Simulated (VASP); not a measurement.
Write the native input for VASP 6.6.1 that does the following.

```yaml
Task: single point
Functional: LDA
Potentials_or_basis: VASP PAW LDA potentials, release 64 (Si, N)
Cutoff: 520 eV
k_mesh: 9 × 9 × 1
Occupations: gaussian, width 0.05 eV
Spin: collinear spin, ferromagnetic start
Starting_moments: "[0.0, 0.0, 0.0, 0.0, 0.0, 0.0, 3.0] μB"
Dipole_correction: yes
Further_INCAR_settings: ALGO = Normal; EDIFF = 1e-06; NBANDS = 28
```

The structure of Si6N lies in POSCAR:

```
Si6N
1.0
    3.8019755009      0.0000000000      0.0000000000
   -1.9009877505      3.2926073684      0.0000000000
    0.0000000000      0.0000000000     22.4526205295
Si N
6 1
Direct
    0.6666666667      0.3333333333      0.1781529241
    0.3333333333      0.6666666667      0.2134649663
    0.3333333333      0.6666666667      0.3182060687
    0.6666666667      0.3333333333      0.3520754813
    0.6666666667      0.3333333333      0.4580755784
    0.3333333333      0.6666666667      0.4878103433
    0.6666666667      1.3333333333      0.5328228707
```

One way to write it, as run:

INCAR

```
PREC = Accurate
ENCUT = 520
EDIFF = 1E-6
ISMEAR = 0
SIGMA = 0.05
LREAL = False
LASPH = True
NELM = 150
ALGO = Normal
ISIF = 2
LWAVE = False
LCHARG = False
ISPIN = 2
MAGMOM = 0 0 0 0 0 0 3
LORBIT = 11
LDIPOL = True
IDIPOL = 3
DIPOL = 0.5 0.5 0.363
NBANDS = 28
```

KPOINTS

```
regular mesh
0
Gamma
  9 9 1
```

Potentials or basis: VASP PAW LDA potentials, release 64 (Si, N).

Launch:

```console
$ cat potpaw_LDA.64/Si/POTCAR potpaw_LDA.64/N/POTCAR > POTCAR
$ mpirun -np 1 vasp_std > vasp.out
```

It gave:

The largest force is 2.478 eV/Å. The net moment is -0.24 μB per cell. The site moments are Si -0.07, -0.01, -0.00, +0.00, +0.01 (each value once); N +0.00 μB and the valence electrons inside the program's atomic spheres are Si 1.67, 1.70, 1.71, 1.74, 1.60 (each value once); N 3.52.

It took 7.2 min on 1 thread of Intel(R) Xeon(R) Platinum 8259CL CPU @ 2.50GHz (Skylake/Cascade Lake), with other jobs on the host, peak memory 0.37 GiB.
